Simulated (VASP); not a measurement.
# Cu7Cl8 (a cell with a defect) in VASP: single point with PBE+D3(BJ)

Aim: the single point of Cu7Cl8 (a cell with a defect) with PBE+D3(BJ).

Program: VASP 6.6.1. These are calculated values, not measurements. Logs are shortened: lines on timing, memory, paths and dates and some standing lists are left out, and cuts for length are marked.

## (1) The cell of the first run

The cell holds a defect, 15 atoms: a = 6.545 Å, b = 6.545 Å, c = 6.545 Å, α = 90.00°, β = 90.00°, γ = 90.00°.

## (2) Single point, PBE+D3(BJ)

File INCAR:

```
SYSTEM = Cu7Cl8
PREC = Accurate
ENCUT = 520
EDIFF = 1E-6
ISMEAR = -1
SIGMA = 0.05
LREAL = .False.
LASPH = .True.
NELM = 120
ALGO = Normal
ISIF = 2
LWAVE = .False.
LCHARG = .False.
GGA = PE
IVDW = 12
NBANDS = 80
NELECT = 134.0
GGA_COMPAT = .False.
```

File KPOINTS:

```
Automatic mesh
0
Gamma
  2 2 2
  0 0 0
```

File POSCAR:

```
Cu7Cl8
1.0
    6.5445240000      0.0000000000      0.0000000000
    0.0000000000      6.5445240000      0.0000000000
    0.0000000000      0.0000000000      6.5445240000
Cu Cl
7 8
Direct
    0.5476181308      0.4695681458      0.4740146113
    0.7261949074      0.2999607000      0.1034911019
    0.4337061030      0.9513908116      0.3943755115
    0.3497427773      0.1000531131      0.8388081394
    0.0880736322      0.3577647511      1.0476544971
    0.9345981465      0.1240884746      0.6467391670
    0.6359056824      0.8535227314      0.0560468569
    0.2156459354     -0.0396973103      0.1260748681
    0.0988154372      0.8350187118      0.5851304083
    0.8338268757      0.4256230094      0.8064452052
    0.8142226998      0.6404743874      0.3287481259
    0.6786131428      0.9061468794      0.7514679448
    0.7359893554      0.0836424467      0.3606679416
    0.3207414321      0.4540131566      0.2591479533
    0.3515610914      0.4042921991      0.7442710883
```

Potentials or basis: VASP PAW PBE potentials, release 64 (Cu, Cl).

Launch:

```console
cat potpaw_PBE.64/Cu/POTCAR potpaw_PBE.64/Cl/POTCAR > POTCAR
mpirun -np 1 vasp_std > vasp.out
```

OUTCAR:

```text
SYSTEM = Cu7Cl8
   PREC = Accurate
   ENCUT = 520
   EDIFF = 1E-6
   ISMEAR = -1
   LREAL = .False.
   LASPH = .True.
   NELM = 120
   ISIF = 2
   GGA = PE
   IVDW = 12
   NELECT = 134.0
 IVDW          = 12

 ion  position               nearest neighbor table
   1  0.548  0.470  0.474-  14 2.05  15 2.23  11 2.28
   2  0.726  0.300  0.103-  13 2.20  10 2.23   5 2.43
   3  0.434  0.951  0.394-  13 2.17   8 2.26   9 2.63   7 2.66
   4  0.350  0.100  0.839-  15 2.09   8 2.27  12 2.56   5 2.77
   5  0.088  0.358  0.048-  14 2.15  10 2.34   2 2.43  15 2.65   4 2.77
   6  0.935  0.124  0.647-   9 2.21  13 2.29  12 2.30  10 2.33
   7  0.636  0.854  0.056-  12 2.04  11 2.55  13 2.58   3 2.66
   8  0.216  0.960  0.126-   3 2.26   4 2.27
   9  0.099  0.835  0.585-   6 2.21   3 2.63
  10  0.834  0.426  0.806-   2 2.23   6 2.33   5 2.34
  11  0.814  0.640  0.329-   1 2.28   7 2.55
  12  0.679  0.906  0.751-   7 2.04   6 2.30   4 2.56
  13  0.736  0.084  0.361-   3 2.17   2 2.20   6 2.29   7 2.58
  14  0.321  0.454  0.259-   1 2.05   5 2.15
  15  0.352  0.404  0.744-   4 2.09   1 2.23   5 2.65

  LATTYP: Found a simple cubic cell.
 ALAT       =     6.5445240000

  Lattice vectors:

 A1 = (   6.5445240000,   0.0000000000,   0.0000000000)
 A2 = (   0.0000000000,   6.5445240000,   0.0000000000)
 A3 = (   0.0000000000,   0.0000000000,   6.5445240000)

Analysis of symmetry for initial positions (statically):
=====================================================================
 Subroutine PRICEL returns:
 Original cell was already a primitive cell.

 Routine SETGRP: Setting up the symmetry group for a
 simple cubic supercell.

 Subroutine GETGRP returns: Found  1 space group operations
 (whereof  1 operations were pure point group operations)
 out of a pool of 48 trial point group operations.

The static configuration has the point symmetry C_1 .

Analysis of symmetry for dynamics (positions and initial velocities):
=====================================================================
 Subroutine PRICEL returns:
 Original cell was already a primitive cell.

 Routine SETGRP: Setting up the symmetry group for a
 simple cubic supercell.

 Subroutine GETGRP returns: Found  1 space group operations
 (whereof  1 operations were pure point group operations)
 out of a pool of 48 trial point group operations.

The dynamic configuration has the point symmetry C_1 .

 Subroutine INISYM returns: Found  1 space group operations
 (whereof  1 operations are pure point group operations),
 and found     1 'primitive' translations

----------------------------------------------------------------------------------------

                                     Primitive cell

  volume of cell :     280.3072

  direct lattice vectors                    reciprocal lattice vectors
     6.544524000  0.000000000  0.000000000     0.152799501  0.000000000  0.000000000
     0.000000000  6.544524000  0.000000000     0.000000000  0.152799501  0.000000000
     0.000000000  0.000000000  6.544524000     0.000000000  0.000000000  0.152799501

  length of vectors
     6.544524000  6.544524000  6.544524000     0.152799501  0.152799501  0.152799501

  position of ions in fractional coordinates (direct lattice)
     0.547618131  0.469568146  0.474014611
     0.726194907  0.299960700  0.103491102
     0.433706103  0.951390812  0.394375512
     0.349742777  0.100053113  0.838808139
     0.088073632  0.357764751  0.047654497
     0.934598147  0.124088475  0.646739167
     0.635905682  0.853522731  0.056046857
     0.215645935  0.960302690  0.126074868
     0.098815437  0.835018712  0.585130408
     0.833826876  0.425623009  0.806445205
     0.814222700  0.640474387  0.328748126
     0.678613143  0.906146879  0.751467945
     0.735989355  0.083642447  0.360667942
     0.320741432  0.454013157  0.259147953
     0.351561091  0.404292199  0.744271088

  ion indices of the primitive-cell ions
   primitive index   ion index
                 1           1
                 2           2
                 3           3
                 4           4
                 5           5
                 6           6
                 7           7
                 8           8
                 9           9
                10          10
                11          11
                12          12
                13          13
                14          14
                15          15

----------------------------------------------------------------------------------------

 KPOINTS: Automatic mesh

Automatic generation of k-mesh.
 Grid dimensions read from file:
 generate k-points for:    2    2    2

 Generating k-lattice:

  Cartesian coordinates                     Fractional coordinates (reciprocal lattice)
     0.076399750  0.000000000  0.000000000     0.500000000  0.000000000  0.000000000
     0.000000000  0.076399750  0.000000000     0.000000000  0.500000000  0.000000000
     0.000000000  0.000000000  0.076399750     0.000000000  0.000000000  0.500000000

  Length of vectors
     0.076399750  0.076399750  0.076399750

  Shift w.r.t. Gamma in fractional coordinates (k-lattice)
     0.000000000  0.000000000  0.000000000

 Subroutine IBZKPT returns following result:
 ===========================================

 Found      8 irreducible k-points:

 Following reciprocal coordinates:
            Coordinates               Weight
  0.000000  0.000000  0.000000      1.000000
  0.500000  0.000000  0.000000      1.000000
  0.000000  0.500000  0.000000      1.000000
  0.000000  0.000000  0.500000      1.000000
  0.500000  0.500000  0.000000      1.000000
  0.000000  0.500000  0.500000      1.000000
  0.500000  0.000000  0.500000      1.000000
  0.500000  0.500000  0.500000      1.000000
   k-points           NKPTS =      8   k-points in BZ     NKDIM =      8   number of bands    NBANDS=     80
   number of dos      NEDOS =    301   number of ions     NIONS =     15
   total plane-waves  NPLWV = 125000
   dimension x,y,z NGX =    50 NGY =   50 NGZ =   50
   dimension x,y,z NGXF=   100 NGYF=  100 NGZF=  100
   ions per type =               7   8
   NGX,Y,Z   is equivalent  to a cutoff of  12.70, 12.70, 12.70 a.u.
   NGXF,Y,Z  is equivalent  to a cutoff of  25.40, 25.40, 25.40 a.u.
 SYSTEM =  Cu7Cl8
   PREC   = accura    normal or accurate (medium, high low for compatibility)
   ISTART =      0    job   : 0-new  1-cont  2-samecut
   ICHARG =      2    charge: 1-file 2-atom 10-const
   ISPIN  =      1    spin polarized calculation?
   LNONCOLLINEAR =      F non collinear calculations
   LSORBIT =      F    spin-orbit coupling
   LASPH  =      T    aspherical Exc in radial PAW
   ENCUT  =  520.0 eV  38.22 Ry    6.18 a.u.  12.17 12.17 12.17*2*pi/ulx,y,z
   NELM   =    120;   NELMIN=  2; NELMDL= -5     # of ELM steps
   EDIFF  = 0.1E-05   stopping-criterion for ELM
   LREAL  =      F    real-space projection
   EDIFFG = 0.1E-04   stopping-criterion for IOM
   NSW    =      0    number of steps for IOM
   IBRION =     -1    ionic relax: 0-MD 1-quasi-New 2-CG
   NFREE  =      0    steps in history (QN), initial steepest desc. (CG)
   ISIF   =      2    stress and relaxation
   ISYM   =      2    0-nonsym 1-usesym 2-fastsym
   POTIM  = 0.5000    time-step for ionic-motion
   TEBEG  =    0.0;   TEEND  =   0.0 temperature during run
   PSTRESS=    0.0 pullay stress
   NELECT =     134.0000    total number of electrons
   NUPDOWN=      -1.0000    fix difference up-down
   EMIN   =  10.00;   EMAX   =-10.00  energy-range for DOS
   EFERMI =   0.00;   METHOD = LEGACY
   ISMEAR =    -1;   SIGMA  =   0.05  broadening in eV -4-tet -1-fermi 0-gaus
   EFERMI_NEDOS =   21; number of points for ismear=-14 and -15
   IALGO  =     38    algorithm
   IMIX   =      4    mixing-type and parameters
     AMIX     =   0.40;   BMIX     =  1.00
     AMIX_MAG =   1.60;   BMIX_MAG =  1.00
  volume/ion in A,a.u.               =      18.69       126.11
  Fermi-wavevector in a.u.,A,eV,Ry     =   1.280064  2.418970 22.294016  1.638564
  Thomas-Fermi vector in A             =   2.412513
   LORBIT       =      0    0 simple, 1 ext, 2 COOP (PROOUT), +10 PAW based schemes
   GGA     = PE    functional components
   LHFCALC =     F    Hartree Fock is set to
   AEXX    =    0.0000 exact exchange contribution
   IVDW    =    12    specifies the selected vdW correction
   LEPSILON=     F    determine dielectric tensor
   LRPA    =     F    only Hartree local field effects (RPA)
 non-spin polarized calculation
  energy-cutoff  :      520.00
  volume of cell :      280.31
 maximum number of plane-waves:      7568
 NGX is ok and might be reduce to    50
   NGX = 25   NGY = 25   NGZ = 25

 number of electron     134.0000006 magnetization

 Free energy of the ion-electron system (eV)
  ---------------------------------------------------
  ext. energy  EPLUGINS =         0.00000000
  ---------------------------------------------------
  free energy    TOTEN  =       -39.69626843 eV

  energy without entropy =      -39.69626258  energy(sigma->0) =      -39.69626551

 E-fermi :   4.7402     XC(G=0):  -9.8472

 val. band max:        4.1515775132   @ k =   0.0000   0.5000   0.0000
 cond. band min:       5.2847754553   @ k =   0.0000   0.0000   0.0000
 fundamental gap:      1.1331979422
 Fermi energy:         4.7401801205

 k-point     1 :       0.0000    0.0000    0.0000
  band No.  band energies     occupation
      1     -13.2157      2.00000
      2     -12.5263      2.00000
      3     -12.1302      2.00000
      4     -11.9992      2.00000
      5     -11.6596      2.00000
      6     -11.4996      2.00000
[... 71 lines left out ...]
     78       9.9164      0.00000
     79      10.0881      0.00000
[... 572 lines left out ...]
     78       9.8536      0.00000
     79      10.2654      0.00000
 [bands above 79 left out]

------------------------ aborting loop because EDIFF is reached ----------------------------------------

 Edisp (eV)   -4.38609

 E8    (eV) :    -1.6875

  FORCE on cell =-STRESS in cart. coord.  units (eV):
  Direction    XX          YY          ZZ          XY          YZ          ZX
  --------------------------------------------------------------------------------------
  -------------------------------------------------------------------------------------
  Total      16.70990    14.43919    20.42568     1.92497    -1.27265     2.80073
  in kB      95.51032    82.53143   116.74890    11.00270    -7.27420    16.00840
  external pressure =       98.26 kB  Pullay stress =        0.00 kB

 VOLUME and BASIS-vectors are now :
 -----------------------------------------------------------------------------
  energy-cutoff  :      520.00
  volume of cell :      280.31
      direct lattice vectors                 reciprocal lattice vectors
     6.544524000  0.000000000  0.000000000     0.152799501  0.000000000  0.000000000
     0.000000000  6.544524000  0.000000000     0.000000000  0.152799501  0.000000000
     0.000000000  0.000000000  6.544524000     0.000000000  0.000000000  0.152799501

 POSITION                                       TOTAL-FORCE (eV/Angst)
 -----------------------------------------------------------------------------------
      3.58390      3.07310      3.10220         1.656620      0.404820      1.047820
      4.75260      1.96310      0.67730        -0.313558      0.140349      0.056420
      2.83840      6.22640      2.58100        -1.002011     -0.389590      0.275963
      2.28890      0.65480      5.48960        -0.106928     -1.184562      0.252075
      0.57640      2.34140      0.31188        -0.100788     -0.103987     -0.580550
      6.11650      0.81210      4.23260         0.722961      0.583153      0.623819
      4.16170      5.58590      0.36680         0.045902     -0.360367      1.777822
      1.41130      6.28472      0.82510        -0.127967     -0.165512     -0.460381
      0.64670      5.46480      3.82940         2.357917      0.720959      0.669589
      5.45700      2.78550      5.27780         0.609366     -0.488259      0.337591
      5.32870      4.19160      2.15150        -0.991984     -1.032904     -1.161256
      4.44120      5.93030      4.91800        -1.343904     -0.393444      0.087035
      4.81670      0.54740      2.36040        -0.051062      1.281544     -1.224085
      2.09910      2.97130      1.69600        -1.367277      0.083592     -1.577248
      2.30080      2.64590      4.87090         0.012713      0.904206     -0.124614
 -----------------------------------------------------------------------------------
    total drift:                                0.002221     -0.000423      0.001049

  FREE ENERGIE OF THE ION-ELECTRON SYSTEM (eV)
  ---------------------------------------------------
  free  energy   TOTEN  =       -44.0823595316 eV

  energy  without entropy=      -44.0823536790  energy(sigma->0) =      -44.08235661
```

Run time: 6.4 min. Hardware: 1 thread of Intel Xeon 8481C, shared host; peak memory 0.42 GiB.

Results:

- Free energy: -44.0824 eV
- Largest force: 2.555 eV/Å
- Dispersion energy per atom: -0.292 eV

Forces in eV/Å, atoms in the order of the input:
```
Cu   1.657  0.405  1.048
Cu  -0.314  0.140  0.056
Cu  -1.002 -0.390  0.276
Cu  -0.107 -1.185  0.252
Cu  -0.101 -0.104 -0.581
Cu   0.723  0.583  0.624
Cu   0.046 -0.360  1.778
Cl  -0.128 -0.166 -0.460
Cl   2.358  0.721  0.670
Cl   0.609 -0.488  0.338
Cl  -0.992 -1.033 -1.161
Cl  -1.344 -0.393  0.087
Cl  -0.051  1.282 -1.224
Cl  -1.367  0.084 -1.577
Cl   0.013  0.904 -0.125
```

Caveat: the k points lie up to 0.48 Å⁻¹ apart; the cell carries a net charge on a neutralising background, which shifts energy and pressure; the cell is charged against a uniform background, so pressure and absolute levels hang on convention; the atoms stand as in a frame of molecular dynamics.
